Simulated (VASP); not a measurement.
# I in VASP: single point with PBE

Aim: the single point of I with PBE.

Everything below comes from runs of VASP 6.6.1. Logs are shortened: lines on timing, memory, paths and dates and some standing lists are left out, and cuts for length are marked.

## (1) The cell of the first run

The cell holds a sublattice, 1 atom: a = 5.523 Å, b = 5.523 Å, c = 5.523 Å, α = 60.00°, β = 60.00°, γ = 60.00°.

## (2) Single point, PBE, collinear spin

The input, INCAR:

```
SYSTEM = I
PREC = Accurate
ENCUT = 400
EDIFF = 1E-6
ISMEAR = 0
SIGMA = 0.1
LREAL = .False.
LASPH = .True.
NELM = 200
ALGO = Normal
ISIF = 2
LWAVE = .False.
LCHARG = .False.
ISPIN = 2
MAGMOM = 1
LORBIT = 11
GGA = PE
NBANDS = 14
GGA_COMPAT = .False.
```

The input, KPOINTS:

```
Automatic mesh
0
Gamma
  6 6 6
  0 0 0
```

The input, POSCAR:

```
I
1.0
    0.0000000000      3.9050812520      3.9050812520
    3.9050812520      0.0000000000      3.9050812520
    3.9050812520      3.9050812520      0.0000000000
I
1
Direct
    0.5000000000      0.5000000000      0.5000000000
```

Potentials or basis: VASP PAW PBE potentials, release 64 (I).

On the command line:

```
$ cat potpaw_PBE.64/I/POTCAR > POTCAR
$ mpirun -np 1 vasp_std > vasp.out
```

OUTCAR:

```text
SYSTEM = I
   PREC = Accurate
   ENCUT = 400
   EDIFF = 1E-6
   ISMEAR = 0
   LREAL = .False.
   LASPH = .True.
   NELM = 200
   ISIF = 2
   ISPIN = 2
   LORBIT = 11
   GGA = PE

 ion  position               nearest neighbor table
   1  0.500  0.500  0.500-

  LATTYP: Found a face centered cubic cell.
 ALAT       =     7.8101625040

  Lattice vectors:

 A1 = (   0.0000000000,   3.9050812520,   3.9050812520)
 A2 = (   3.9050812520,   0.0000000000,   3.9050812520)
 A3 = (   3.9050812520,   3.9050812520,   0.0000000000)

Analysis of symmetry for initial positions (statically):
=====================================================================
 Subroutine PRICEL returns:
 Original cell was already a primitive cell.

 Routine SETGRP: Setting up the symmetry group for a
 face centered cubic supercell.

 Subroutine GETGRP returns: Found 48 space group operations
 (whereof 48 operations were pure point group operations)
 out of a pool of 48 trial point group operations.

The static configuration has the point symmetry O_h .

Analysis of symmetry for dynamics (positions and initial velocities):
=====================================================================
 Subroutine PRICEL returns:
 Original cell was already a primitive cell.

 Routine SETGRP: Setting up the symmetry group for a
 face centered cubic supercell.

 Subroutine GETGRP returns: Found 48 space group operations
 (whereof 48 operations were pure point group operations)
 out of a pool of 48 trial point group operations.

The dynamic configuration has the point symmetry O_h .

Analysis of structural, dynamic, and magnetic symmetry:
=====================================================================
 Subroutine PRICEL returns:
 Original cell was already a primitive cell.

 Routine SETGRP: Setting up the symmetry group for a
 face centered cubic supercell.

 Subroutine GETGRP returns: Found 48 space group operations
 (whereof 48 operations were pure point group operations)
 out of a pool of 48 trial point group operations.

The overall configuration has the point symmetry O_h .

 Subroutine INISYM returns: Found 48 space group operations
 (whereof 48 operations are pure point group operations),
 and found     1 'primitive' translations

----------------------------------------------------------------------------------------

                                     Primitive cell

  volume of cell :     119.1023

  direct lattice vectors                    reciprocal lattice vectors
     0.000000000  3.905081252  3.905081252    -0.128038309  0.128038309  0.128038309
     3.905081252  0.000000000  3.905081252     0.128038309 -0.128038309  0.128038309
     3.905081252  3.905081252  0.000000000     0.128038309  0.128038309 -0.128038309

  length of vectors
     5.522618869  5.522618869  5.522618869     0.221768856  0.221768856  0.221768856

  position of ions in fractional coordinates (direct lattice)
     0.500000000  0.500000000  0.500000000

  ion indices of the primitive-cell ions
   primitive index   ion index
                 1           1

----------------------------------------------------------------------------------------

 KPOINTS: Automatic mesh

Automatic generation of k-mesh.
 Grid dimensions read from file:
 generate k-points for:    6    6    6

 Generating k-lattice:

  Cartesian coordinates                     Fractional coordinates (reciprocal lattice)
    -0.021339718  0.021339718  0.021339718     0.166666667  0.000000000  0.000000000
     0.021339718 -0.021339718  0.021339718     0.000000000  0.166666667  0.000000000
     0.021339718  0.021339718 -0.021339718     0.000000000  0.000000000  0.166666667

  Length of vectors
     0.036961476  0.036961476  0.036961476

  Shift w.r.t. Gamma in fractional coordinates (k-lattice)
     0.000000000  0.000000000  0.000000000

 Subroutine IBZKPT returns following result:
 ===========================================

 Found     16 irreducible k-points:

 Following reciprocal coordinates:
            Coordinates               Weight
  0.000000  0.000000  0.000000      1.000000
  0.166667  0.000000  0.000000      8.000000
  0.333333  0.000000  0.000000      8.000000
  0.500000  0.000000  0.000000      4.000000
  0.166667  0.166667  0.000000      6.000000
  0.333333  0.166667  0.000000     24.000000
[... 8 lines left out ...]
 -0.333333  0.333333  0.166667     24.000000
 -0.333333  0.500000  0.166667     12.000000
   k-points           NKPTS =     16   k-points in BZ     NKDIM =     16   number of bands    NBANDS=     14
   number of dos      NEDOS =    301   number of ions     NIONS =      1
   total plane-waves  NPLWV =  46656
   dimension x,y,z NGX =    36 NGY =   36 NGZ =   36
   dimension x,y,z NGXF=    72 NGYF=   72 NGZF=   72
   ions per type =               1
   NGX,Y,Z   is equivalent  to a cutoff of  10.84, 10.84, 10.84 a.u.
   NGXF,Y,Z  is equivalent  to a cutoff of  21.67, 21.67, 21.67 a.u.
 SYSTEM =  I
   PREC   = accura    normal or accurate (medium, high low for compatibility)
   ISTART =      0    job   : 0-new  1-cont  2-samecut
   ICHARG =      2    charge: 1-file 2-atom 10-const
   ISPIN  =      2    spin polarized calculation?
   LNONCOLLINEAR =      F non collinear calculations
   LSORBIT =      F    spin-orbit coupling
   LASPH  =      T    aspherical Exc in radial PAW
   ENCUT  =  400.0 eV  29.40 Ry    5.42 a.u.   9.01  9.01  9.01*2*pi/ulx,y,z
   NELM   =    200;   NELMIN=  2; NELMDL= -5     # of ELM steps
   EDIFF  = 0.1E-05   stopping-criterion for ELM
   LREAL  =      F    real-space projection
   EDIFFG = 0.1E-04   stopping-criterion for IOM
   NSW    =      0    number of steps for IOM
   IBRION =     -1    ionic relax: 0-MD 1-quasi-New 2-CG
   NFREE  =      0    steps in history (QN), initial steepest desc. (CG)
   ISIF   =      2    stress and relaxation
   ISYM   =      2    0-nonsym 1-usesym 2-fastsym
   POTIM  = 0.5000    time-step for ionic-motion
   TEBEG  =    0.0;   TEEND  =   0.0 temperature during run
   PSTRESS=    0.0 pullay stress
   NELECT =       7.0000    total number of electrons
   NUPDOWN=      -1.0000    fix difference up-down
   EMIN   =  10.00;   EMAX   =-10.00  energy-range for DOS
   EFERMI =   0.00;   METHOD = LEGACY
   ISMEAR =     0;   SIGMA  =   0.10  broadening in eV -4-tet -1-fermi 0-gaus
   EFERMI_NEDOS =   21; number of points for ismear=-14 and -15
   IALGO  =     38    algorithm
   IMIX   =      4    mixing-type and parameters
     AMIX     =   0.40;   BMIX     =  1.00
     AMIX_MAG =   1.60;   BMIX_MAG =  1.00
  volume/ion in A,a.u.               =     119.10       803.74
  Fermi-wavevector in a.u.,A,eV,Ry     =   0.636503  1.202817  5.512219  0.405137
  Thomas-Fermi vector in A             =   1.701196
   LORBIT       =     11    0 simple, 1 ext, 2 COOP (PROOUT), +10 PAW based schemes
   GGA     = PE    functional components
   LHFCALC =     F    Hartree Fock is set to
   AEXX    =    0.0000 exact exchange contribution
   IVDW    =     0    specifies the selected vdW correction
   LEPSILON=     F    determine dielectric tensor
   LRPA    =     F    only Hartree local field effects (RPA)
 spin polarized calculation
 Gauss-broadening in eV      SIGMA  =   0.10
  energy-cutoff  :      400.00
  volume of cell :      119.10
 maximum number of plane-waves:      2200
   NGX = 17   NGY = 17   NGZ = 17

 number of electron       7.0000001 magnetization       1.0000000

 Free energy of the ion-electron system (eV)
  ---------------------------------------------------
  ext. energy  EPLUGINS =         0.00000000
  ---------------------------------------------------
  free energy    TOTEN  =        -0.34587805 eV

  energy without entropy =       -0.30274235  energy(sigma->0) =       -0.32431020

 E-fermi :  -3.7243     XC(G=0):  -4.4999

 val. band max:       -3.7325443722   @ k =   0.3333   0.3333   0.0000
 cond. band min:      -3.7145494562   @ k =  -0.3333   0.3333   0.0000
 fundamental gap:      0.0179949161
 Fermi energy:        -3.7242812201

 spin component 1

 k-point     1 :       0.0000    0.0000    0.0000
  band No.  band energies     occupation
      1     -14.8039      1.00000
      2      -4.2690      1.00000
      3      -4.2690      1.00000
      4      -4.2690      1.00000
      5       1.1537      0.00000
      6       4.9851      0.00000
      7       4.9851      0.00000
      8       4.9851      0.00000
      9       6.2076      0.00000
     10       6.2076      0.00000
     11       7.0997      0.00000
     12       8.3386      0.00000
     13       8.3386      0.00000
     14       8.3386      0.00000
[... 239 lines left out ...]
 k-point    16 :      -0.3333    0.5000    0.1667
  band No.  band energies     occupation
      1     -14.7683      1.00000
      2      -4.6028      1.00000
      3      -4.4808      1.00000
      4      -4.4234      1.00000
      5       3.1673      0.00000
      6       3.7744      0.00000
      7       4.3534      0.00000
      8       5.1502      0.00000
      9       7.0821      0.00000
     10       7.3302      0.00000
     11       7.4818      0.00000
     12       7.5592      0.00000
     13       9.0952      0.00000
     14      10.4842      0.00000
 Fermi energy:        -3.7242812201

 spin component 2

 k-point     1 :       0.0000    0.0000    0.0000
  band No.  band energies     occupation
      1     -14.1717      1.00000
      2      -3.6096      0.05241
      3      -3.6096      0.05241
      4      -3.6096      0.05241
      5       1.3784      0.00000
      6       5.3304      0.00000
      7       5.3304      0.00000
      8       5.3304      0.00000
      9       6.6189      0.00000
     10       6.6189      0.00000
     11       7.3386      0.00000
     12       8.5792      0.00000
     13       8.5792      0.00000
     14       8.5792      0.00000
[... 239 lines left out ...]
 k-point    16 :      -0.3333    0.5000    0.1667
  band No.  band energies     occupation
      1     -14.1338      1.00000
      2      -3.9788      0.99984
      3      -3.8436      0.95425
      4      -3.7803      0.78594
      5       3.4430      0.00000
      6       4.0769      0.00000
      7       4.6515      0.00000
      8       5.4299      0.00000
      9       7.3589      0.00000
     10       7.7301      0.00000
     11       7.8628      0.00000
     12       8.0459      0.00000
     13       9.5054      0.00000
     14      10.7933      0.00000

------------------------ aborting loop because EDIFF is reached ----------------------------------------

  FORCE on cell =-STRESS in cart. coord.  units (eV):
  Direction    XX          YY          ZZ          XY          YZ          ZX
  --------------------------------------------------------------------------------------
  -------------------------------------------------------------------------------------
  Total       -0.3014463     -0.3014463     -0.3014463      0.0000000      0.0000000     -0.0000000
  in kB       -4.0550887     -4.0550887     -4.0550887      0.0000000      0.0000000     -0.0000000
  external PRESSURE =      -4.0550887 kB  Pullay stress =       0.0000000 kB

 VOLUME and BASIS-vectors are now :
 -----------------------------------------------------------------------------
  energy-cutoff  :      400.00
  volume of cell :      119.10
      direct lattice vectors                 reciprocal lattice vectors
     0.000000000  3.905081252  3.905081252    -0.128038309  0.128038309  0.128038309
     3.905081252  0.000000000  3.905081252     0.128038309 -0.128038309  0.128038309
     3.905081252  3.905081252  0.000000000     0.128038309  0.128038309 -0.128038309

 POSITION                                       TOTAL-FORCE (eV/Angst)
 -----------------------------------------------------------------------------------
      3.90508      3.90508      3.90508        -0.000000      0.000000     -0.000000
 -----------------------------------------------------------------------------------
    total drift:                                0.000000      0.000000      0.000000

  FREE ENERGIE OF THE ION-ELECTRON SYSTEM (eV)
  ---------------------------------------------------
  free  energy   TOTEN  =        -0.3458780485 eV

  energy  without entropy=       -0.3027423514  energy(sigma->0) =       -0.32431020

 total charge

# of ion       s       p       d       tot
------------------------------------------
    1        1.529   2.632   0.000   4.161

 magnetization (x)

# of ion       s       p       d       tot
------------------------------------------
    1        0.015   0.577   0.000   0.592
```

Wall time 29 s (1 thread of Intel Xeon 8259CL, shared host); peak memory 0.23 GiB.

Results:

```yaml
Free_energy: -0.3459 eV
Pressure: -0.4 GPa
Band_gap_on_the_k_mesh: zero (filled and empty bands overlap)
Net_moment: 1.00 μB per cell
Site_moments: I +0.59 μB
Valence_electrons_inside_the_program's_atomic_spheres: I 4.16
```

Caveat: spin-orbit coupling is left out, which moves the levels of the heavy elements.
